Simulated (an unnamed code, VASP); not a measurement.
**Two plane-wave programs on WS2**

Contents of POSCAR:

```
WS2
1.0
    3.1800000000      0.0000000000      0.0000000000
   -1.5900000000      2.7539607840      0.0000000000
    0.0000000000      0.0000000000     12.5000000000
W S
2 4
Direct
    0.6666666667      0.3333333333      0.7500000000
    0.3333333333      0.6666666667      0.2500000000
    0.6666666667      0.3333333333      0.3750000000
    0.3333333333      0.6666666667      0.8750000000
    0.6666666667      0.3333333333      0.1250000000
    0.3333333333      0.6666666667      0.6250000000
```

The input INCAR.step1:

```
ALGO = Normal
EDIFF = 1E-4
ENCUT = 520
GGA = PE
GGA_COMPAT = False
ISMEAR = -1
KPAR = 4
LASPH = True
LCHARG = False
LMAXMIX = 4
LREAL = False
LSORBIT = True
LWAVE = True
MAGMOM = 0 0 0 0 0 0 0 0 0 0 0 0 0 0 0 0 0 0
NBANDS = 68
NELM = 150
PREC = Accurate
SIGMA = 0.05
```

File INCAR.step2:

```
ALGO = Normal
EDIFF = 1E-7
ENCUT = 520
GGA_COMPAT = False
ISIF = 2
ISMEAR = -1
ISTART = 1
KPAR = 4
LASPH = True
LCHARG = False
LMAXMIX = 4
LMIXTAU = True
LORBIT = 11
LORBMOM = True
LREAL = False
LSORBIT = True
LWAVE = False
MAGMOM = 0 0 0 0 0 0 0 0 0 0 0 0 0 0 0 0 0 0
METAGGA = R2SCAN
NBANDS = 68
NELM = 150
PREC = Accurate
SIGMA = 0.05
```

The input KPOINTS:

```
k-points
0
Gamma
  10 10 3
```

File input.yaml:

```yaml
crystal:
  lattice:
    - [3.18, 0.0, 0.0]
    - [-1.59, 2.753960784, 0.0]
    - [0.0, 0.0, 12.5]
  atoms:
    - { symbol: W, position: [0.6666666667, 0.3333333333, 0.75] }
    - { symbol: W, position: [0.3333333333, 0.6666666667, 0.25] }
    - { symbol: S, position: [0.6666666667, 0.3333333333, 0.375] }
    - { symbol: S, position: [0.3333333333, 0.6666666667, 0.875] }
    - { symbol: S, position: [0.6666666667, 0.3333333333, 0.125] }
    - { symbol: S, position: [0.3333333333, 0.6666666667, 0.625] }
hamiltonian:
  xc: r2scan
  pseudopotentials: { kind: paw_fr }
magnetization:
  noncollinear: true
  spin_orbit: true
kpoints:
  mp_grid: { grid: [10, 10, 3] }
  band_path:
    path:
      - [[0.0, 0.0, 0.0], [0.5, 0.0, 0.0], [0.3333333333, 0.3333333333, 0.0], [0.0, 0.0, 0.0], [0.0, 0.0, 0.5], [0.5, 0.0, 0.5], [0.3333333333, 0.3333333333, 0.5], [0.0, 0.0, 0.5]]
      - [[0.5, 0.0, 0.5], [0.5, 0.0, 0.0]]
      - [[0.3333333333, 0.3333333333, 0.0], [0.3333333333, 0.3333333333, 0.5]]
    npoints: 14
scf:
  occupations: { method: fermi_dirac, width: 0.05 }
  n_extra_bands: 15
output:
  forces: true
  stress: true
  eigenvalues: true
  fatbands: false
```

Alike in both runs: functional r2SCAN; k mesh 10 × 10 × 3; occupations fermi-dirac, width 0.05 eV; non-collinear spin, spin-orbit coupling.

```csv
,VASP,unnamed code
version,VASP 6.6.1,unnamed code
potentials or method,"VASP PAW PBE potentials, release 64 (W_sv, S)",unnamed-code PAW
plane-wave cutoff (eV),520,500
valence electrons in the cell,52,52
task,single point,band structure
```

VASP gave:

| Item | Value |
| --- | --- |
| pressure (GPa) | 0.7 |
| traceless stress, the component that is largest in VASP (GPa) | 0.13 |
| rms of the force components (eV/Å) | 0.032 |

Task: Estimate the unnamed code's values.

Result: Pressure (GPa): 0.2; traceless stress, the component that is largest in VASP (GPa): 0.25; rms of the force components (eV/Å): 0.057.

VASP's potentials were made for PBE, not for r2SCAN. Atom by atom the forces differ by 0.024 eV/Å (rms over components). With one functional, cell and mesh, what is left measures potentials, basis and numerics.

Noted on the unnamed code's run: the k mesh misses the band edges, so the gap on the mesh is wider than the one along the path.

How long it took:

- unnamed code: 188 s of wall time on 2 threads of an Intel Xeon Platinum 8259CL (Skylake/Cascade Lake), started by `dft run input.yaml --threads 2 --pin off --max-ram 5120MiB --backend cpu --events-out ev --progress --plain --runs-dir out`.

Each run was timed once on a shared host, so it is rough. A run may also have computed things that aren't shown. The unnamed code was a development build.
